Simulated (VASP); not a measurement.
# Sn (P-1) in VASP: a series of runs

The runs below take Sn through single point, with PBEsol.

Program: VASP 6.6.1. These are calculated values, not measurements. Logs are shortened: lines on timing, memory, paths and dates and some standing lists are left out, and cuts for length are marked.

## (1) The cell of the first run

The typed cell holds 4 atoms: a = 3.406 Å, b = 3.406 Å, c = 11.620 Å, α = 95.89°, β = 76.82°, γ = 119.08°.

## (2) Single point, PBEsol (the part above a cut slid along it)

Input file INCAR:

```
  PREC = Accurate
  ENCUT = 520
  EDIFF = 1E-6
  ISMEAR = 0
  SIGMA = 0.15
  LREAL = F
  LASPH = T
  NELM = 100
  ALGO = Fast
  ISIF = 2
  LWAVE = F
  LCHARG = T
  GGA = PS
  LVHAR = T
  NBANDS = 36
  KPAR = 4
```

Input file KPOINTS:

```
regular mesh
0
Gamma
  16 16 4
```

Input file POSCAR:

```
Sn
1.0
   -1.7265390000      1.7755470000     -2.3383420000
   -1.7265390000     -1.7755470000      2.3383420000
   -1.4387825000     10.3573575000      5.0664076667
Sn
4
Direct
   -0.2916666667     -0.4375000000      0.8750000000
    0.2083333333      0.6875000000      0.1250000000
    0.3750000000      0.3125000000      0.3750000000
    0.5416666667     -0.0625000000      0.6250000000
```

Potentials or basis: VASP PAW PBE potentials, release 64 (Sn_d).

Launch:

```console
$ cat potpaw_PBE.64/Sn_d/POTCAR > POTCAR
$ mpirun -np 4 vasp_std > vasp.out
```

OUTCAR:

```text
PREC = Accurate
   ENCUT = 520
   EDIFF = 1E-6
   ISMEAR = 0
   LREAL = F
   LASPH = T
   NELM = 100
   ISIF = 2
   GGA = PS

 ion  position               nearest neighbor table
   1  0.708  0.562  0.875-   2 3.12   4 3.41   4 3.41   4 3.55   2 3.58
   2  0.208  0.688  0.125-   1 3.12   3 3.41   3 3.41   3 3.55   1 3.58
   3  0.375  0.312  0.375-   2 3.41   4 3.41   2 3.41   4 3.41   2 3.55   4 3.55
   4  0.542  0.938  0.625-   3 3.41   1 3.41   3 3.41   1 3.41   1 3.55   3 3.55

  LATTYP: Found a triclinic cell.
 ALAT       =     3.4060750692
 B/A-ratio  =     1.0137997343
 C/A-ratio  =     3.6520488712
 COS(alpha) =     0.0231331272
 COS(beta)  =     0.3696176438
 COS(gamma) =     0.5068998671

  Lattice vectors:

 A1 = (  -1.7265390000,  -1.7755470000,   2.3383420000)
 A2 = (  -3.4530780000,   0.0000000000,   0.0000000000)
 A3 = (  -0.2877565000, -12.1329045000,  -2.7280656667)

Analysis of symmetry for initial positions (statically):
=====================================================================
 Subroutine PRICEL returns:
 Original cell was already a primitive cell.

 Routine SETGRP: Setting up the symmetry group for a
 triclinic supercell.

 Subroutine GETGRP returns: Found  2 space group operations
 (whereof  1 operations were pure point group operations)
 out of a pool of  2 trial point group operations.

The static configuration has the point symmetry C_1 .
 The point group associated with its full space group is S_2 .

Analysis of symmetry for dynamics (positions and initial velocities):
=====================================================================
 Subroutine PRICEL returns:
 Original cell was already a primitive cell.

 Routine SETGRP: Setting up the symmetry group for a
 triclinic supercell.

 Subroutine GETGRP returns: Found  2 space group operations
 (whereof  1 operations were pure point group operations)
 out of a pool of  2 trial point group operations.

The dynamic configuration has the point symmetry C_1 .
 The point group associated with its full space group is S_2 .

 Subroutine INISYM returns: Found  2 space group operations
 (whereof  1 operations are pure point group operations),
 and found     1 'primitive' translations

----------------------------------------------------------------------------------------

                                     Primitive cell

  volume of cell :     114.6929

  direct lattice vectors                    reciprocal lattice vectors
    -1.726539000  1.775547000 -2.338342000    -0.289596702  0.046933893 -0.178188933
    -1.726539000 -1.775547000  2.338342000    -0.289596702 -0.105601260  0.133641700
    -1.438782500 10.357357500  5.066407667     0.000000000  0.070400840  0.053456680

  length of vectors
     3.406075069  3.406075069 11.619528222     0.343249670  0.335973183  0.088396238

  position of ions in fractional coordinates (direct lattice)
     0.708333333  0.562500000  0.875000000
     0.208333333  0.687500000  0.125000000
     0.375000000  0.312500000  0.375000000
     0.541666667  0.937500000  0.625000000

  ion indices of the primitive-cell ions
   primitive index   ion index
                 1           1
                 2           2
                 3           3
                 4           4

----------------------------------------------------------------------------------------

 KPOINTS: regular mesh

Automatic generation of k-mesh.
 Grid dimensions read from file:
 generate k-points for:   16   16    4

 Generating k-lattice:

  Cartesian coordinates                     Fractional coordinates (reciprocal lattice)
    -0.018099794  0.002933368 -0.011136808     0.062500000  0.000000000  0.000000000
    -0.018099794 -0.006600079  0.008352606     0.000000000  0.062500000  0.000000000
     0.000000000  0.017600210  0.013364170    -0.000000000  0.000000000  0.250000000

  Length of vectors
     0.021453104  0.020998324  0.022099059

  Shift w.r.t. Gamma in fractional coordinates (k-lattice)
     0.000000000  0.000000000  0.000000000

 Subroutine IBZKPT returns following result:
 ===========================================

 Found    516 irreducible k-points:

 Following reciprocal coordinates:
            Coordinates               Weight
  0.000000  0.000000  0.000000      1.000000
  0.062500  0.000000 -0.000000      2.000000
  0.125000  0.000000 -0.000000      2.000000
  0.187500 -0.000000 -0.000000      2.000000
  0.250000  0.000000 -0.000000      2.000000
  0.312500 -0.000000 -0.000000      2.000000
[... 16 lines left out ...]
 -0.187500  0.062500  0.000000      2.000000
 -0.125000  0.062500  0.000000      2.000000
 [... further k-points ...]
   k-points           NKPTS =    516   k-points in BZ     NKDIM =    516   number of bands    NBANDS=     36
   number of dos      NEDOS =    301   number of ions     NIONS =      4
   total plane-waves  NPLWV =  70560
   dimension x,y,z NGX =    28 NGY =   28 NGZ =   90
   dimension x,y,z NGXF=    56 NGYF=   56 NGZF=  180
   ions per type =               4
   NGX,Y,Z   is equivalent  to a cutoff of  13.67, 13.67, 12.88 a.u.
   NGXF,Y,Z  is equivalent  to a cutoff of  27.33, 27.33, 25.75 a.u.
 SYSTEM =  unknown system
   PREC   = accura    normal or accurate (medium, high low for compatibility)
   ISTART =      0    job   : 0-new  1-cont  2-samecut
   ICHARG =      2    charge: 1-file 2-atom 10-const
   ISPIN  =      1    spin polarized calculation?
   LNONCOLLINEAR =      F non collinear calculations
   LSORBIT =      F    spin-orbit coupling
   LASPH  =      T    aspherical Exc in radial PAW
   ENCUT  =  520.0 eV  38.22 Ry    6.18 a.u.   6.33  6.33 21.60*2*pi/ulx,y,z
   NELM   =    100;   NELMIN=  2; NELMDL= -5     # of ELM steps
   EDIFF  = 0.1E-05   stopping-criterion for ELM
   LREAL  =      F    real-space projection
   EDIFFG = 0.1E-04   stopping-criterion for IOM
   NSW    =      0    number of steps for IOM
   IBRION =     -1    ionic relax: 0-MD 1-quasi-New 2-CG
   NFREE  =      0    steps in history (QN), initial steepest desc. (CG)
   ISIF   =      2    stress and relaxation
   ISYM   =      2    0-nonsym 1-usesym 2-fastsym
   POTIM  = 0.5000    time-step for ionic-motion
   TEBEG  =    0.0;   TEEND  =   0.0 temperature during run
   PSTRESS=    0.0 pullay stress
   NELECT =      56.0000    total number of electrons
   NUPDOWN=      -1.0000    fix difference up-down
   EMIN   =  10.00;   EMAX   =-10.00  energy-range for DOS
   EFERMI =   0.00;   METHOD = LEGACY
   ISMEAR =     0;   SIGMA  =   0.15  broadening in eV -4-tet -1-fermi 0-gaus
   EFERMI_NEDOS =   21; number of points for ismear=-14 and -15
   IALGO  =     68    algorithm
   IMIX   =      4    mixing-type and parameters
     AMIX     =   0.40;   BMIX     =  1.00
     AMIX_MAG =   1.60;   BMIX_MAG =  1.00
  volume/ion in A,a.u.               =      28.67       193.50
  Fermi-wavevector in a.u.,A,eV,Ry     =   1.289116  2.436076 22.610433  1.661820
  Thomas-Fermi vector in A             =   2.421028
   LORBIT       =      0    0 simple, 1 ext, 2 COOP (PROOUT), +10 PAW based schemes
   GGA     = PS    functional components
   LHFCALC =     F    Hartree Fock is set to
   AEXX    =    0.0000 exact exchange contribution
   IVDW    =     0    specifies the selected vdW correction
   LEPSILON=     F    determine dielectric tensor
   LRPA    =     F    only Hartree local field effects (RPA)
 non-spin polarized calculation
 RMM-DIIS sequential band-by-band and
 Gauss-broadening in eV      SIGMA  =   0.15
  energy-cutoff  :      520.00
  volume of cell :      114.69
 maximum number of plane-waves:      3117
 NGX is ok and might be reduce to    28

 number of electron      55.9999987 magnetization

 Free energy of the ion-electron system (eV)
  ---------------------------------------------------
  ext. energy  EPLUGINS =         0.00000000
  ---------------------------------------------------
  free energy    TOTEN  =       -16.81951169 eV

  energy without entropy =      -16.79632730  energy(sigma->0) =      -16.80791949

 E-fermi :   7.3419     XC(G=0): -10.2505

 val. band max:        7.3411320864   @ k =  -0.0000   0.3125   0.2500
 cond. band min:       7.3420467248   @ k =   0.4375   0.5000   0.5000
 fundamental gap:      0.0009146384
 Fermi energy:         7.3418664399

 k-point     1 :       0.0000    0.0000    0.0000
  band No.  band energies     occupation
      1     -14.1235      2.00000
      2     -14.1067      2.00000
      3     -14.1024      2.00000
      4     -14.0998      2.00000
      5     -14.0967      2.00000
      6     -14.0841      2.00000
[... 28 lines left out ...]
     35      14.4551      0.00000
     36      14.7119      0.00000

 k-point     2 :       0.0625    0.0000   -0.0000
  band No.  band energies     occupation
      1     -14.1215      2.00000
      2     -14.1089      2.00000
      3     -14.1017      2.00000
      4     -14.0983      2.00000
      5     -14.0938      2.00000
      6     -14.0807      2.00000
[... 28 lines left out ...]
     35      14.2847      0.00000
     36      14.6408      0.00000

 k-point     3 :       0.1250    0.0000   -0.0000
  band No.  band energies     occupation
      1     -14.1199      2.00000
      2     -14.1138      2.00000
      3     -14.1000      2.00000
      4     -14.0962      2.00000
      5     -14.0850      2.00000
      6     -14.0778      2.00000
[... 28 lines left out ...]
     35      13.9396      0.00000
     36      14.3807      0.00000

 k-point     4 :       0.1875   -0.0000   -0.0000
  band No.  band energies     occupation
      1     -14.1303      2.00000
      2     -14.1098      2.00000
      3     -14.1054      2.00000
      4     -14.0900      2.00000
      5     -14.0846      2.00000
      6     -14.0725      2.00000
[... 28 lines left out ...]
     35      13.4374      0.00000
     36      13.9373      0.00000

 k-point     5 :       0.2500    0.0000   -0.0000
  band No.  band energies     occupation
      1     -14.1419      2.00000
      2     -14.1140      2.00000
      3     -14.1080      2.00000
      4     -14.0924      2.00000
      5     -14.0833      2.00000
      6     -14.0734      2.00000
[... 655 lines left out ...]
 k-point    22 :      -0.2500    0.0625    0.0000
  band No.  band energies     occupation
      1     -14.1340      2.00000
      2     -14.1057      2.00000
      3     -14.1052      2.00000
      4     -14.0879      2.00000
      5     -14.0833      2.00000
      6     -14.0733      2.00000
[... 28 lines left out ...]
     35      12.7105      0.00000
     36      13.8381      0.00000

 k-point    23 :      -0.1875    0.0625    0.0000
  band No.  band energies     occupation
      1     -14.1235      2.00000
      2     -14.1093      2.00000
      3     -14.0975      2.00000
      4     -14.0933      2.00000
      5     -14.0809      2.00000
      6     -14.0763      2.00000
[... 28 lines left out ...]
     35      13.3048      0.00000
     36      14.2751      0.00000

 k-point    24 :      -0.1250    0.0625    0.0000
  band No.  band energies     occupation
      1     -14.1197      2.00000
      2     -14.1088      2.00000
      3     -14.0996      2.00000
      4     -14.0923      2.00000
      5     -14.0871      2.00000
      6     -14.0806      2.00000
[... 28 lines left out ...]
     35      14.0682      0.00000
     36      14.4770      0.00000

 [... further k-points ...]

------------------------ aborting loop because EDIFF is reached ----------------------------------------

  FORCE on cell =-STRESS in cart. coord.  units (eV):
  Direction    XX          YY          ZZ          XY          YZ          ZX
  --------------------------------------------------------------------------------------
  -------------------------------------------------------------------------------------
  Total       -2.6170200     -2.8770258     -2.2981109     -0.0567179      0.1611117      0.0872588
  in kB      -36.5578839    -40.1899774    -32.1029538     -0.7923086      2.2506139      1.2189422
  external PRESSURE =     -36.2836050 kB  Pullay stress =       0.0000000 kB

 VOLUME and BASIS-vectors are now :
 -----------------------------------------------------------------------------
  energy-cutoff  :      520.00
  volume of cell :      114.69
      direct lattice vectors                 reciprocal lattice vectors
    -1.726539000  1.775547000 -2.338342000    -0.289596702  0.046933893 -0.178188933
    -1.726539000 -1.775547000  2.338342000    -0.289596702 -0.105601260  0.133641700
    -1.438782500 10.357357500  5.066407667     0.000000000  0.070400840  0.053456680

 POSITION                                       TOTAL-FORCE (eV/Angst)
 -----------------------------------------------------------------------------------
     -3.45308      9.32162      4.09210        -0.013653     -0.098506     -0.140673
     -1.72654      0.44389      1.75376         0.013653      0.098506      0.140673
     -1.72654      3.99498      1.75376        -0.000005      0.009472      0.026033
     -3.45308      5.77053      4.09210         0.000005     -0.009472     -0.026033
 -----------------------------------------------------------------------------------
    total drift:                                0.000015      0.000014     -0.000003

  FREE ENERGIE OF THE ION-ELECTRON SYSTEM (eV)
  ---------------------------------------------------
  free  energy   TOTEN  =       -16.8195116903 eV

  energy  without entropy=      -16.7963272972  energy(sigma->0) =      -16.80791949
```

It took 13 min on 4 MPI ranks of Oxide Virtual Turin-like, shared host; peak memory 1.3 GiB.

Results:

```yaml
Free_energy: -16.8195 eV
Pressure: -3.6 GPa
Largest_force: 0.172 eV/Å
Band_gap_on_the_k_mesh: zero (bands 28 and 29 overlap by 7.25 eV)
```

Forces in eV/Å, atoms in the order of the input:
```
Sn  -0.014 -0.099 -0.141
Sn   0.014  0.099  0.141
Sn   0.000  0.009  0.026
Sn   0.000 -0.009 -0.026
```

Stress tensor (GPa, compression positive):
```
-3.66 -0.08  0.12
-0.08 -4.02  0.23
 0.12  0.23 -3.21
```

Levels at points of the mesh, in eV from the Fermi level:
```
           k point  band 24  band 25  band 26  band 27  band 28  band 29  band 30  band 31  band 32  band 33
(0.00, 0.00, 0.00)    -6.83    -4.41     0.73     0.77     5.40     5.76     5.83     6.31     6.44     6.78
(0.50, 0.00, 0.00)    -5.56    -3.63    -3.34    -2.96    -2.68     0.78     1.88     1.99     2.45     2.92
(0.00, 0.50, 0.00)    -5.52    -4.02    -3.94    -2.21    -1.67    -0.53     0.61     2.53     2.69     3.82
(0.50, 0.50, 0.00)    -4.71    -4.29    -3.32    -2.56    -2.43     1.08     1.22     1.71     2.16     2.27
(0.00, 0.00, 0.50)    -8.10    -2.52    -2.50     4.45     4.51     5.37     5.74     6.09     6.11     6.37
(0.50, 0.00, 0.50)    -5.66    -4.13    -3.86    -2.18    -1.79    -0.33     0.57     2.47     2.91     3.33
(0.00, 0.50, 0.50)    -5.27    -3.80    -3.25    -2.93    -2.69     0.83     1.67     1.92     2.35     3.27
(0.50, 0.50, 0.50)    -5.43    -3.87    -3.74    -2.28    -1.96     0.10     0.61     1.89     3.05     3.15
```

Caveat: the cell differs from its parent crystal (the part above a cut slid along it); the cell stands under tension; the PAW data sets were made with another functional, which shifts forces and pressure a little; spin-orbit coupling is left out, which moves the levels of the heavy elements.

## (3) Single point, PBEsol (the part above a cut slid along it)

Input file INCAR:

```
SYSTEM = Sn
ALGO = Fast
EDIFF = 1E-7
ENCUT = 520
GGA = PS
ISIF = 2
ISMEAR = 0
KPAR = 4
LASPH = .TRUE.
LCHARG = .FALSE.
LREAL = .FALSE.
LWAVE = .FALSE.
NBANDS = 36
NELM = 100
PREC = Accurate
SIGMA = 0.15
```

Input file KPOINTS:

```
k-points
0
G
  16 16 4
  0 0 0
```

Input file POSCAR:

```
Sn
1.0
   -1.7265390000      1.7755470000     -2.3383420000
   -1.7265390000     -1.7755470000      2.3383420000
   -1.4387825000     11.5410555000      3.5075130000
Sn
4
Direct
   -0.5833333333     -0.1458333333      0.8750000000
    0.1666666667      0.7291666667      0.1250000000
    0.2500000000      0.4375000000      0.3750000000
    0.3333333333      0.1458333333      0.6250000000
```

Potentials or basis: VASP PAW PBE potentials, release 64 (Sn_d).

Launch:

```console
$ cat potpaw_PBE.64/Sn_d/POTCAR > POTCAR
$ mpirun -np 4 vasp_std > vasp.out
```

Run time: 16 min. Hardware: 4 MPI ranks of Oxide Virtual Turin-like, shared host; peak memory 1.4 GiB.

It converged, with:

- Free energy: -16.7493 eV
- Pressure: -3.2 GPa
- Largest force: 0.618 eV/Å
- Band gap on the k mesh: zero (bands 28 and 29 overlap by 7.42 eV)

Forces in eV/Å, atoms in the order of the input:
```
Sn  -0.054 -0.556 -0.264
Sn   0.054  0.556  0.264
Sn   0.017 -0.001 -0.026
Sn  -0.017  0.001  0.026
```

Stress tensor (GPa, compression positive):
```
-4.11  0.22  0.12
 0.22 -2.13  0.86
 0.12  0.86 -3.49
```

Levels at points of the mesh, in eV from the Fermi level:
| k point | band 26 | band 27 | band 28 | band 29 | band 30 | band 31 |
| --- | --- | --- | --- | --- | --- | --- |
| (0.00, 0.00, 0.00) | 0.73 | 0.85 | 5.49 | 5.50 | 6.03 | 6.09 |
| (0.50, 0.00, 0.00) | -3.32 | -2.74 | -2.55 | 0.75 | 1.62 | 1.69 |
| (0.00, 0.50, 0.00) | -3.81 | -2.31 | -2.15 | 0.01 | 0.69 | 2.33 |
| (0.50, 0.50, 0.00) | -3.37 | -2.80 | -2.27 | 0.13 | 2.12 | 2.17 |
| (0.00, 0.00, 0.50) | -2.45 | 4.46 | 4.61 | 5.25 | 5.95 | 6.14 |
| (0.50, 0.00, 0.50) | -3.91 | -2.23 | -1.82 | -0.40 | 0.66 | 2.40 |
| (0.00, 0.50, 0.50) | -3.45 | -2.52 | -2.42 | 0.64 | 1.29 | 1.79 |
| (0.50, 0.50, 0.50) | -3.72 | -2.17 | -1.84 | -0.16 | 0.82 | 1.90 |

Caveat: the cell differs from its parent crystal (the part above a cut slid along it); the cell stands under tension; the PAW data sets were made with another functional, which shifts forces and pressure a little; spin-orbit coupling is left out, which moves the levels of the heavy elements.

## (4) Single point, PBEsol (the part above a cut slid along it)

Input file INCAR:

```
ALGO = Fast
EDIFF = 1E-7
ENCUT = 520
GGA = PS
ISIF = 2
ISMEAR = 0
KPAR = 4
LASPH = T
LCHARG = F
LREAL = F
LWAVE = F
NBANDS = 36
NELM = 80
PREC = Accurate
SIGMA = 0.15
```

Input file KPOINTS:

```
k-points
0
Gamma
  16 16 4
```

Input file POSCAR:

```
Sn
1.0
   -1.7265390000      1.7755470000     -2.3383420000
   -1.7265390000     -1.7755470000      2.3383420000
   -0.2877565000     10.3573575000      5.0664076667
Sn
4
Direct
    0.0000000000     -0.1458333333      0.8750000000
    0.2500000000      0.7291666667      0.1250000000
    0.5000000000      0.4375000000      0.3750000000
    0.7500000000      0.1458333333      0.6250000000
```

Launch:

```console
$ cat potpaw_PBE.64/Sn_d/POTCAR > POTCAR
$ mpirun -np 4 vasp_std > vasp.out
```

Wall time 12 min (4 MPI ranks of Oxide Virtual Turin-like, shared host); peak memory 1.4 GiB.

Results (log left out):

- Free energy: -16.8373 eV
- Pressure: -3.7 GPa
- Largest force: 0.044 eV/Å
- Band gap on the k mesh: zero (bands 28 and 29 overlap by 7.24 eV)

Forces on the atoms (eV/Å):
```
Sn  -0.006 -0.043  0.007
Sn   0.006  0.043 -0.007
Sn   0.000  0.003 -0.004
Sn   0.000 -0.003  0.004
```

Stress tensor (GPa, compression positive):
```
-3.51 -0.05  0.06
-0.05 -3.88 -0.20
 0.06 -0.20 -3.66
```

Levels at points of the mesh, in eV from the Fermi level:
```csv
k point,band 25,band 26,band 27,band 28,band 29,band 30,band 31,band 32
"(0.00, 0.00, 0.00)",-4.42,0.72,0.73,5.33,5.78,5.88,6.25,6.49
"(0.50, 0.00, 0.00)",-3.72,-3.72,-2.52,-2.51,0.67,0.68,2.52,2.63
"(0.00, 0.50, 0.00)",-3.87,-3.82,-2.39,-2.18,0.09,0.65,2.51,2.55
"(0.50, 0.50, 0.00)",-4.31,-3.32,-2.53,-2.46,0.89,1.19,1.79,1.95
"(0.00, 0.00, 0.50)",-2.53,-2.52,4.44,4.46,5.39,5.60,6.00,6.10
"(0.50, 0.00, 0.50)",-4.35,-3.59,-2.32,-2.32,0.58,0.61,2.16,2.32
"(0.00, 0.50, 0.50)",-4.33,-3.44,-2.56,-2.46,0.68,1.14,1.77,2.25
"(0.50, 0.50, 0.50)",-3.87,-3.78,-2.30,-2.03,0.03,0.76,2.14,2.24
```

Caveat: the cell differs from its parent crystal (the part above a cut slid along it); the cell stands under tension; the PAW data sets were made with another functional, which shifts forces and pressure a little; spin-orbit coupling is left out, which moves the levels of the heavy elements.

(Part 1 of 2 ends here.)
